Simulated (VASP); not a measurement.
# ZnSe (sol) (R3m) in VASP: relaxation of the atoms with PBEsol

Aim: the relaxation of the atoms of ZnSe (sol) with PBEsol.

Everything below comes from runs of VASP 6.6.1. Logs are shortened: lines on timing, memory, paths and dates and some standing lists are left out, and cuts for length are marked.

**1. The cell of the first run**

It takes space group R3m (No. 160, trigonal). Conventional cell: a = 3.965 Å, b = 3.965 Å, c = 9.952 Å, α = 90.00°, β = 90.00°, γ = 120.00°. Zn (site symmetry 3m) has 4 Se at 2.44 to 2.46 Å within 3.2 Å. Se (site symmetry 3m) has 4 Zn at 2.44 to 2.46 Å within 3.2 Å.

**2. Relaxation of the atoms, PBEsol (strained cell)**

INCAR reads:

```
SYSTEM = ZnSe
PREC = Accurate
ENCUT = 450
EDIFF = 1E-7
ISMEAR = 0
SIGMA = 0.02
LREAL = .False.
LASPH = .True.
NELM = 120
ALGO = Normal
ISIF = 2
LWAVE = .False.
LCHARG = .False.
GGA = PS
IBRION = 2
NSW = 60
EDIFFG = -0.002
GGA_COMPAT = .False.
NELMIN = 4
```

KPOINTS reads:

```
Automatic mesh
0
Gamma
  9 9 9
  0 0 0
```

POSCAR reads:

```
ZnSe
1.0
    0.0464535002      2.8498094592      2.8498094592
    2.8498094592      0.0464535002      2.8498094592
    2.8498094592      2.8498094592      0.0464535002
Zn Se
1 1
Direct
    0.0014024167      0.0014024167      0.0014024167
    0.2485975833      0.2485975833      0.2485975833
```

Potentials or basis: VASP PAW PBE potentials, release 64 (Zn, Se).

On the command line:

```sh
$ cat potpaw_PBE.64/Zn/POTCAR potpaw_PBE.64/Se/POTCAR > POTCAR
$ mpirun -np 1 vasp_std > vasp.out
```

OUTCAR:

```text
SYSTEM = ZnSe
   PREC = Accurate
   ENCUT = 450
   EDIFF = 1E-7
   ISMEAR = 0
   LREAL = .False.
   LASPH = .True.
   NELM = 120
   ISIF = 2
   GGA = PS
   IBRION = 2
   NSW = 60
   EDIFFG = -0.002
   NELMIN = 4

 ion  position               nearest neighbor table
   1  0.001  0.001  0.001-   2 2.44   2 2.44   2 2.44   2 2.46
   2  0.249  0.249  0.249-   1 2.44   1 2.44   1 2.44   1 2.46

  LATTYP: Found a trigonal (rhomboedric) cell.
 ALAT       =     4.0305068956
 COS(alpha) =     0.5162319800

  Lattice vectors:

 A1 = (   0.0464535002,   2.8498094592,   2.8498094592)
 A2 = (   2.8498094592,   0.0464535002,   2.8498094592)
 A3 = (   2.8498094592,   2.8498094592,   0.0464535002)

Analysis of symmetry for initial positions (statically):
=====================================================================
 Subroutine PRICEL returns:
 Original cell was already a primitive cell.

 Routine SETGRP: Setting up the symmetry group for a
 trigonal (rhombohedral) supercell.

 Subroutine GETGRP returns: Found  6 space group operations
 (whereof  6 operations were pure point group operations)
 out of a pool of 12 trial point group operations.

The static configuration has the point symmetry C_3v.

Analysis of symmetry for dynamics (positions and initial velocities):
=====================================================================
 Subroutine PRICEL returns:
 Original cell was already a primitive cell.

 Routine SETGRP: Setting up the symmetry group for a
 trigonal (rhombohedral) supercell.

 Subroutine GETGRP returns: Found  6 space group operations
 (whereof  6 operations were pure point group operations)
 out of a pool of 12 trial point group operations.

The dynamic configuration has the point symmetry C_3v.

 Subroutine INISYM returns: Found  6 space group operations
 (whereof  6 operations are pure point group operations),
 and found     1 'primitive' translations

----------------------------------------------------------------------------------------

                                     Primitive cell

  volume of cell :      45.1573

  direct lattice vectors                    reciprocal lattice vectors
     0.046453500  2.849809459  2.849809459    -0.179799570  0.176915744  0.176915744
     2.849809459  0.046453500  2.849809459     0.176915744 -0.179799570  0.176915744
     2.849809459  2.849809459  0.046453500     0.176915744  0.176915744 -0.179799570

  length of vectors
     4.030506896  4.030506896  4.030506896     0.308101032  0.308101032  0.308101032

  position of ions in fractional coordinates (direct lattice)
     0.001402417  0.001402417  0.001402417
     0.248597583  0.248597583  0.248597583

  ion indices of the primitive-cell ions
   primitive index   ion index
                 1           1
                 2           2

----------------------------------------------------------------------------------------

 KPOINTS: Automatic mesh

Automatic generation of k-mesh.
 Grid dimensions read from file:
 generate k-points for:    9    9    9

 Generating k-lattice:

  Cartesian coordinates                     Fractional coordinates (reciprocal lattice)
    -0.019977730  0.019657305  0.019657305     0.111111111  0.000000000  0.000000000
     0.019657305 -0.019977730  0.019657305     0.000000000  0.111111111  0.000000000
     0.019657305  0.019657305 -0.019977730     0.000000000  0.000000000  0.111111111

  Length of vectors
     0.034233448  0.034233448  0.034233448

[... 61 lines left out ...]
   POTIM  = 0.5000    time-step for ionic-motion
   TEBEG  =    0.0;   TEEND  =   0.0 temperature during run
   PSTRESS=    0.0 pullay stress
   NELECT =      18.0000    total number of electrons
   NUPDOWN=      -1.0000    fix difference up-down
   EMIN   =  10.00;   EMAX   =-10.00  energy-range for DOS
   EFERMI =   0.00;   METHOD = LEGACY
   ISMEAR =     0;   SIGMA  =   0.02  broadening in eV -4-tet -1-fermi 0-gaus
   EFERMI_NEDOS =   21; number of points for ismear=-14 and -15
   IALGO  =     38    algorithm
   IMIX   =      4    mixing-type and parameters
     AMIX     =   0.40;   BMIX     =  1.00
     AMIX_MAG =   1.60;   BMIX_MAG =  1.00
  volume/ion in A,a.u.               =      22.58       152.37
  Fermi-wavevector in a.u.,A,eV,Ry     =   1.204823  2.276785 19.750186  1.451598
  Thomas-Fermi vector in A             =   2.340537
   LORBIT       =      0    0 simple, 1 ext, 2 COOP (PROOUT), +10 PAW based schemes
   GGA     = PS    functional components
   LHFCALC =     F    Hartree Fock is set to
   AEXX    =    0.0000 exact exchange contribution
   IVDW    =     0    specifies the selected vdW correction
   LEPSILON=     F    determine dielectric tensor
   LRPA    =     F    only Hartree local field effects (RPA)
 conjugate gradient relaxation of ions
 non-spin polarized calculation
 Gauss-broadening in eV      SIGMA  =   0.02
  energy-cutoff  :      450.00
  volume of cell :       45.16
 maximum number of plane-waves:       991
   NGX = 13   NGY = 13   NGZ = 13

--------------------------------------- Ionic step        1  -------------------------------------------

 number of electron      18.0000003 magnetization

 Free energy of the ion-electron system (eV)
  ---------------------------------------------------
  ext. energy  EPLUGINS =         0.00000000
  ---------------------------------------------------
  free energy    TOTEN  =        -6.76819263 eV

  energy without entropy =       -6.76819263  energy(sigma->0) =       -6.76819263

------------------------ aborting loop because EDIFF is reached ----------------------------------------

  FORCE on cell =-STRESS in cart. coord.  units (eV):
  Direction    XX          YY          ZZ          XY          YZ          ZX
  --------------------------------------------------------------------------------------
  -------------------------------------------------------------------------------------
  Total       -0.1403684     -0.1403684     -0.1403684     -0.1832365     -0.1832365     -0.1832365
  in kB       -4.9802625     -4.9802625     -4.9802625     -6.5012224     -6.5012224     -6.5012224
  external PRESSURE =      -4.9802625 kB  Pullay stress =       0.0000000 kB

 VOLUME and BASIS-vectors are now :
 -----------------------------------------------------------------------------
  energy-cutoff  :      450.00
  volume of cell :       45.16
      direct lattice vectors                 reciprocal lattice vectors
     0.046453500  2.849809459  2.849809459    -0.179799570  0.176915744  0.176915744
     2.849809459  0.046453500  2.849809459     0.176915744 -0.179799570  0.176915744
     2.849809459  2.849809459  0.046453500     0.176915744  0.176915744 -0.179799570

 POSITION                                       TOTAL-FORCE (eV/Angst)
 -----------------------------------------------------------------------------------
      0.00806      0.00806      0.00806        -0.002195     -0.002195     -0.002195
      1.42846      1.42846      1.42846         0.002195      0.002195      0.002195
 -----------------------------------------------------------------------------------
    total drift:                               -0.000194     -0.000194     -0.000193

  FREE ENERGIE OF THE ION-ELECTRON SYSTEM (eV)
  ---------------------------------------------------
  free  energy   TOTEN  =        -6.7681926279 eV

  energy  without entropy=       -6.7681926279  energy(sigma->0) =       -6.76819263

--------------------------------------- Ionic step        2  -------------------------------------------

 number of electron      18.0000004 magnetization

 Free energy of the ion-electron system (eV)
  ---------------------------------------------------
  ext. energy  EPLUGINS =         0.00000000
  ---------------------------------------------------
  free energy    TOTEN  =        -6.76819373 eV

  energy without entropy =       -6.76819373  energy(sigma->0) =       -6.76819373

 E-fermi :   1.7380     XC(G=0):  -9.5626

 val. band max:        1.6058418424   @ k =   0.0000   0.0000   0.0000
 cond. band min:       2.7480042710   @ k =   0.0000   0.0000   0.0000
 fundamental gap:      1.1421624286
 Fermi energy:         1.7379548257

 k-point     1 :       0.0000    0.0000    0.0000
  band No.  band energies     occupation
      1     -11.7805      2.00000
      2      -5.0367      2.00000
      3      -5.0248      2.00000
      4      -5.0248      2.00000
      5      -4.6508      2.00000
      6      -4.6508      2.00000
      7       1.4523      2.00000
      8       1.6058      2.00000
      9       1.6058      2.00000
     10       2.7480      0.00000
     11       7.1041      0.00000
     12       7.3875      0.00000
     13       7.3875      0.00000
[... 354 lines left out ...]
  band No.  band energies     occupation
      1     -10.7319      2.00000
      2      -5.0134      2.00000
      3      -4.7833      2.00000
      4      -4.7772      2.00000
      5      -4.6022      2.00000
      6      -4.5154      2.00000
      7      -3.1252      2.00000
      8      -0.7101      2.00000
      9      -0.5412      2.00000
     10       4.3995      0.00000
     11       5.0165      0.00000
     12      11.8192      0.00000
     13      12.4073      0.00000

 [... further k-points ...]

------------------------ aborting loop because EDIFF is reached ----------------------------------------

  FORCE on cell =-STRESS in cart. coord.  units (eV):
  Direction    XX          YY          ZZ          XY          YZ          ZX
  --------------------------------------------------------------------------------------
  -------------------------------------------------------------------------------------
  Total       -0.1391085     -0.1391085     -0.1391085     -0.1843310     -0.1843310     -0.1843310
  in kB       -4.9355619     -4.9355619     -4.9355619     -6.5400547     -6.5400547     -6.5400547
  external PRESSURE =      -4.9355619 kB  Pullay stress =       0.0000000 kB

 VOLUME and BASIS-vectors are now :
 -----------------------------------------------------------------------------
  energy-cutoff  :      450.00
  volume of cell :       45.16
      direct lattice vectors                 reciprocal lattice vectors
     0.046453500  2.849809459  2.849809459    -0.179799570  0.176915744  0.176915744
     2.849809459  0.046453500  2.849809459     0.176915744 -0.179799570  0.176915744
     2.849809459  2.849809459  0.046453500     0.176915744  0.176915744 -0.179799570

 POSITION                                       TOTAL-FORCE (eV/Angst)
 -----------------------------------------------------------------------------------
      0.00795      0.00795      0.00795        -0.001043     -0.001043     -0.001043
      1.42857      1.42857      1.42857         0.001043      0.001043      0.001043
 -----------------------------------------------------------------------------------
    total drift:                               -0.000178     -0.000178     -0.000177

  FREE ENERGIE OF THE ION-ELECTRON SYSTEM (eV)
  ---------------------------------------------------
  free  energy   TOTEN  =        -6.7681937263 eV

  energy  without entropy=       -6.7681937263  energy(sigma->0) =       -6.76819373

 reached required accuracy - stopping structural energy minimisation
```

Wall time 81 s (1 thread of Intel Xeon 8259CL, shared host); peak memory 0.19 GiB.

What came out:

- Free energy: -6.7682 eV
- Energy gained by relaxing: 0.0 meV/atom
- Ionic steps: 2
- Pressure after relaxing: -0.5 GPa
- Band gap on the k mesh: 1.14 eV, direct

Stress tensor (GPa, compression positive):
```
-0.49 -0.65 -0.65
-0.65 -0.49 -0.65
-0.65 -0.65 -0.49
```

Final structure:
```xyz
2
Lattice="0.0465 2.8498 2.8498 2.8498 0.0465 2.8498 2.8498 2.8498 0.0465" Properties=species:S:1:pos:R:3 pbc="T T T"
Zn    0.0080    0.0080    0.0080
Se    1.4286    1.4286    1.4286
```

Levels at points of the mesh, in eV from the valence-band top:
| k point | band 5 | band 6 | band 7 | band 8 | band 9 | band 10 | band 11 | band 12 | band 13 |
| --- | --- | --- | --- | --- | --- | --- | --- | --- | --- |
| (0.00, 0.00, 0.00) | -6.26 | -6.26 | -0.15 | 0.00 | 0.00 | 1.14 | 5.50 | 5.78 | 5.78 |

Caveat: the cell differs from its parent crystal (strained cell); the PAW data sets were made with another functional, which shifts forces and pressure a little.
